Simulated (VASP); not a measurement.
# ZnO (Fdd2) in VASP: further runs, part 2 of 2

VASP 6.6.1. Earlier steps stand in the parts before.

### 3 Single point, PBE

INCAR reads:

```
SYSTEM = ZnO
  PREC = Accurate
  ENCUT = 520
  EDIFF = 1E-6
  ISMEAR = 0
  SIGMA = 0.02
  LREAL = .False.
  LASPH = .True.
  NELM = 100
  ALGO = Normal
  ISIF = 2
  LWAVE = .False.
  LCHARG = .True.
  GGA = PE
  LELF = .True.
  LVHAR = .True.
  NBANDS = 26
```

KPOINTS reads:

```
regular mesh
0
Gamma
  14 14 14
  0 0 0
```

POSCAR reads:

```
ZnO
1.0
    0.0000000000      2.9521704046      5.0545105738
    1.5024517637      0.0000000000      5.0545105738
    1.5024517637      2.9521704046      0.0000000000
Zn O
2 2
Direct
    0.8179324608      0.8179324608      0.1820675392
    0.0679324608      0.0679324608      0.4320675392
    0.1820675392      0.1820675392      0.8179324608
    0.4320675392      0.4320675392      0.0679324608
```

Potentials or basis: VASP PAW PBE potentials, release 64 (Zn, O).

Launch:

```bash
cat potpaw_PBE.64/Zn/POTCAR potpaw_PBE.64/O/POTCAR > POTCAR
mpirun -np 1 vasp_std > vasp.out
```

OUTCAR:

```text
SYSTEM = ZnO
   PREC = Accurate
   ENCUT = 520
   EDIFF = 1E-6
   ISMEAR = 0
   LREAL = .False.
   LASPH = .True.
   NELM = 100
   ISIF = 2
   GGA = PE

 ion  position               nearest neighbor table
   1  0.818  0.818  0.182-   4 2.02   4 2.02   3 2.04   3 2.04   2 3.02   2 3.02   2 3.02   2 3.02

   2  0.068  0.068  0.432-   3 2.02   3 2.02   4 2.04   4 2.04   1 3.02   1 3.02   1 3.02   1 3.02

   3  0.182  0.182  0.818-   2 2.02   2 2.02   1 2.04   1 2.04
   4  0.432  0.432  0.068-   1 2.02   1 2.02   2 2.04   2 2.04

  LATTYP: Found a face centered orthorhombic cell.
 ALAT       =     3.0049035274
 B/A-ratio  =     1.9649019529
 C/A-ratio  =     3.3641749412

  Lattice vectors:

 A1 = (   0.0000000000,   2.9521704046,   5.0545105738)
 A2 = (   1.5024517637,   0.0000000000,   5.0545105738)
 A3 = (   1.5024517637,   2.9521704046,   0.0000000000)

Analysis of symmetry for initial positions (statically):
=====================================================================
 Subroutine PRICEL returns:
 Original cell was already a primitive cell.

 Routine SETGRP: Setting up the symmetry group for a
 face centered orthorhombic supercell.

[... 169 lines left out ...]
  free energy    TOTEN  =       -17.29630083 eV

  energy without entropy =      -17.29630083  energy(sigma->0) =      -17.29630083

 E-fermi :   1.7646     XC(G=0): -11.4173

 val. band max:        1.6312056275   @ k =   0.0000   0.0000   0.0000
 cond. band min:       2.1182705602   @ k =   0.0000   0.0000   0.0000
 fundamental gap:      0.4870649327
 Fermi energy:         1.7645885424

 k-point     1 :       0.0000    0.0000    0.0000
  band No.  band energies     occupation
      1     -16.4153      2.00000
      2     -15.4097      2.00000
      3      -5.0780      2.00000
      4      -4.2379      2.00000
      5      -3.8743      2.00000
      6      -3.5603      2.00000
[... 685 lines left out ...]
     25      16.9162      0.00000
     26      16.9961      0.00000

 [... further k-points ...]
[... 5 lines left out ...]
  --------------------------------------------------------------------------------------
  -------------------------------------------------------------------------------------
  Total        0.2836504      0.2186256      0.3113682      0.0000000      0.0000000      0.0000000
  in kB       10.1354457      7.8119688     11.1258631      0.0000000      0.0000000      0.0000000
  external PRESSURE =       9.6910925 kB  Pullay stress =       0.0000000 kB

 VOLUME and BASIS-vectors are now :
 -----------------------------------------------------------------------------
  energy-cutoff  :      520.00
  volume of cell :       44.84
      direct lattice vectors                 reciprocal lattice vectors
     0.000000000  2.952170405  5.054510574    -0.332789386  0.169366917  0.098921546
     1.502451764  0.000000000  5.054510574     0.332789386 -0.169366917  0.098921546
     1.502451764  2.952170405  0.000000000     0.332789386  0.169366917 -0.098921546

 POSITION                                       TOTAL-FORCE (eV/Angst)
 -----------------------------------------------------------------------------------
      1.50245      2.95217      8.26850        -0.000000      0.000000      0.004440
      0.75123      1.47609      0.68673         0.000000     -0.000000      0.004440
      1.50245      2.95217      1.84052        -0.000000      0.000000     -0.004440
      0.75123      1.47609      4.36778         0.000000     -0.000000     -0.004440
 -----------------------------------------------------------------------------------
    total drift:                               -0.000074     -0.000027     -0.000082

  FREE ENERGIE OF THE ION-ELECTRON SYSTEM (eV)
  ---------------------------------------------------
  free  energy   TOTEN  =       -17.2963008280 eV

  energy  without entropy=      -17.2963008280  energy(sigma->0) =      -17.29630083
```

stdout:

```text
POSCAR found type information on POSCAR ZnO
 POSCAR found :  2 types and       4 ions
 scaLAPACK will be used
 LDA part: xc-table for (Slater+PW92), standard interpolation
 POSCAR, INCAR and KPOINTS ok, starting setup
 FFT: planning ... GRIDC
 FFT: planning ... GRID_SOFT
 FFT: planning ... GRID
 WAVECAR not read
 entering main loop
```

Run time: 7.8 min. Hardware: 1 thread of Intel Xeon 6975P-C (Granite Rapids), shared host; peak memory 0.53 GiB.

What came out:

```yaml
Free_energy: -17.2963 eV
Pressure: 1.0 GPa
Largest_force: 0.004 eV/Å
Band_gap_on_the_k_mesh: 0.49 eV, direct
```

Forces in eV/Å, atoms in the order of the input:
```
Zn   0.000  0.000  0.004
Zn   0.000  0.000  0.004
O    0.000  0.000 -0.004
O    0.000  0.000 -0.004
```

A k mesh can miss the band edges. As with any semilocal functional, this PBE gap is likely too small.

### 4 Single point, PBE

INCAR reads:

```
SYSTEM = ZnO
  ALGO = Normal
  EDIFF = 1E-6
  ENCUT = 520
  GGA = PE
  ISIF = 2
  ISMEAR = 0
  LASPH = .True.
  LCHARG = .True.
  LELF = .True.
  LREAL = .False.
  LVHAR = .True.
  LWAVE = .False.
  NBANDS = 26
  NELM = 100
  PREC = Accurate
  SIGMA = 0.02
```

KPOINTS reads:

```
k-points
0
Gamma
  14 14 14
  0 0 0
```

POSCAR is that of step 3.

Launch:

```bash
cat potpaw_PBE.64/Zn/POTCAR potpaw_PBE.64/O/POTCAR > POTCAR
mpirun -np 1 vasp_std > vasp.out
```

Run time: 7.2 min. Hardware: 1 thread of Intel Xeon 6975P-C (Granite Rapids), shared host; peak memory 0.54 GiB.

It converged, with:

```
Free energy            : -17.2963 eV
Pressure               : 1.0 GPa
Largest force          : 0.004 eV/Å
Band gap on the k mesh : 0.49 eV, direct
```

Forces on the atoms (eV/Å):
```
Zn   0.000  0.000  0.004
Zn   0.000  0.000  0.004
O    0.000  0.000 -0.004
O    0.000  0.000 -0.004
```

Stress tensor (GPa, compression positive):
```
1.01 0.00 0.00
0.00 0.78 0.00
0.00 0.00 1.11
```

Levels at points of the mesh, in eV from the valence-band top:
```tsv
k point	band 16	band 17	band 18	band 19	band 20	band 21
(0.00, 0.00, 0.00)	-0.52	-0.46	0.00	0.49	5.47	8.18
(0.50, 0.00, 0.00)	-1.71	-1.20	-0.75	5.41	5.82	7.07
(0.50, 0.50, 0.00)	-1.19	-0.45	-0.45	3.40	3.40	10.88
(0.50, 0.00, 0.50)	-2.57	-0.80	-0.80	5.77	5.77	8.32
(0.00, 0.50, 0.50)	-1.42	-0.72	-0.72	4.75	4.75	8.13
```
